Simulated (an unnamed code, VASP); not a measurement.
# One calculation of Bi2TeO3, two programs

File INCAR:

```
  ALGO = Normal
  EDIFF = 1E-6
  ENCUT = 520
  GGA = PE
  ISIF = 2
  ISMEAR = 0
  LASPH = True
  LCHARG = False
  LREAL = False
  LWAVE = False
  NBANDS = 36
  NELM = 80
  PREC = Accurate
  SIGMA = 0.1
```

File KPOINTS:

```
k-points
0
Gamma
  6 6 2
```

Contents of POSCAR:

```
Bi2TeO3
1.0
    4.0357366200      0.0000000000      0.0000000000
   -2.0178683100      3.4950504400      0.0000000000
    0.0000000000      0.0000000000      8.9652068100
Bi Te O
2 1 3
Direct
    0.0000000000      0.0000000000      0.1663628100
    0.0000000000      0.0000000000      0.8336371900
    0.0000000000      0.0000000000      0.5000000000
    0.3623560000      0.0000000000      0.0000000000
    0.0000000000      0.3623560000      0.0000000000
    0.6376440000      0.6376440000      0.0000000000
```

Input for the unnamed code:

```yaml
crystal:
  lattice:
    - [4.03573662, 0.0, 0.0]
    - [-2.01786831, 3.49505044, 0.0]
    - [0.0, 0.0, 8.96520681]
  atoms:
    - { symbol: Bi, position: [0.0, 0.0, 0.16636281] }
    - { symbol: Bi, position: [0.0, 0.0, 0.83363719] }
    - { symbol: Te, position: [0.0, 0.0, 0.5] }
    - { symbol: O, position: [0.362356, 0.0, 0.0] }
    - { symbol: O, position: [0.0, 0.362356, 0.0] }
    - { symbol: O, position: [0.637644, 0.637644, 0.0] }
basis:
  ecutwfc: 420
kpoints:
  mp_grid: { grid: [6, 6, 2] }
hamiltonian:
  xc: pbe
scf:
  occupations: { method: gaussian, width: 0.1 }
  lower_state_search: "off"
output:
  forces: true
  stress: true
  eigenvalues: true
```

Alike in both runs: task single point; functional PBE; k mesh 6 × 6 × 2; occupations gaussian, width 0.1 eV; no spin polarisation.

```csv
,VASP,unnamed code
version,VASP 6.6.1,unnamed code
potentials or method,"VASP PAW PBE potentials, release 64 (Bi_d, Te, O)","scalar-relativistic, plane waves, PAW"
plane-wave cutoff (eV),520,420
valence electrons in the cell,54,64
```

The unnamed code gave:

* gap on the k mesh at the Fermi level (eV): none
* pressure (GPa): 18.6
* traceless stress, the component that is largest in VASP (GPa): -3.70
* rms of the force components (eV/Å): 0.574

What did VASP give for the same quantities?

gap on the k mesh at the Fermi level (eV): none; pressure (GPa): 18.7; traceless stress, the component that is largest in VASP (GPa): -3.39; rms of the force components (eV/Å): 0.640.

Atom by atom the forces differ by 0.067 eV/Å (rms over components). A gap of «none» marks a metal or a gap that the smearing closes. The functional is the same, so the differences come from potentials, cutoffs and numerics. VASP's potentials hold 54 valence electrons a cell and the unnamed code's 64, so a difference there can come from the potentials and not from the codes.

Spin-orbit coupling is off throughout.

How long it took:

|  | unnamed code | VASP |
| --- | --- | --- |
| wall time | 5.5 s | not given |
| run on | 1 thread | 1 core |
| processor | Arm Neoverse V2 | virtual AMD Turin |
| launch command | `dft run input.yaml --threads 1 --pin off --max-ram 2560MiB --backend cpu --events-out ev --progress --plain --runs-dir out` | `mpirun -np 1 vasp_std > vasp.out` |

Each time is that of a single run on a shared host, so it is rough. A run may also have computed things that aren't shown. The unnamed code was a development build. These times show the scale of the cost.
